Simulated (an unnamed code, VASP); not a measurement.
## BW16: VASP beside the unnamed code

```
W B
1.0
     6.32000    0.00000    0.00000
     0.00000    6.32000    0.00000
     0.00000    0.00000    6.32000
W B
16 1
Direct
  0.94801 0.99972 0.00717
  0.55297 0.99972 0.00713
  0.99853 0.49973 0.00716
  0.99856 0.99973 0.50716
  0.25050 0.24733 0.25474
  0.50246 0.49973 0.00715
  0.50244 0.99973 0.50716
  0.75050 0.26053 0.26799
  0.00524 0.49975 0.50722
  0.25051 0.75213 0.25473
  0.25049 0.24729 0.75958
  0.49575 0.49975 0.50722
  0.75050 0.73893 0.26798
  0.75049 0.26051 0.74637
  0.25049 0.75218 0.75960
  0.75049 0.73896 0.74639
  0.25049 0.99968 0.00711
```

Alike in both runs: functional PBE; k mesh 2 × 2 × 2; occupations fermi-dirac, width 0.1 eV; no spin polarisation.

The unnamed code relaxed the structure, and its values are those at the end. VASP's run is a single point on that final structure, the one shown.

|  | VASP | unnamed code |
| --- | --- | --- |
| version | VASP 6.6.1 | unnamed code |
| potentials or method | VASP PAW PBE potentials, release 64 (W_sv, B) | scalar-relativistic, plane waves, PAW |
| plane-wave cutoff (eV) | 520 | 420 |
| valence electrons in the cell | 227 | 227 |

The unnamed code gave:

| Item | Value |
| --- | --- |
| rms of the force components (eV/Å) | 0.019 |

Question: What did VASP give for the same quantities?

Answer: rms of the force components (eV/Å): 0.023.

With one functional, cell and mesh, what is left measures potentials, basis and numerics.

The k mesh is coarse, so the values compare programs but aren't converged. Spin-orbit coupling is off throughout.

How long it took:

|  | VASP | unnamed code |
| --- | --- | --- |
| wall time | not given | 72 s |
| run on | 1 core | 2 threads |
| processor | Intel Xeon Platinum 8259CL (Skylake/Cascade Lake) | Arm Neoverse V2 |
| launch command | `mpirun -np 1 vasp_std > vasp.out` | `dft run input.yaml --threads 2 --pin off --max-ram 5120MiB --backend cpu --events-out ev --progress --plain --runs-dir out` |

Each run was timed once on a shared host, so it is rough. The unnamed code's time covers its whole relaxation, of 8 steps. The unnamed code was a development build. These times show the scale of the cost.
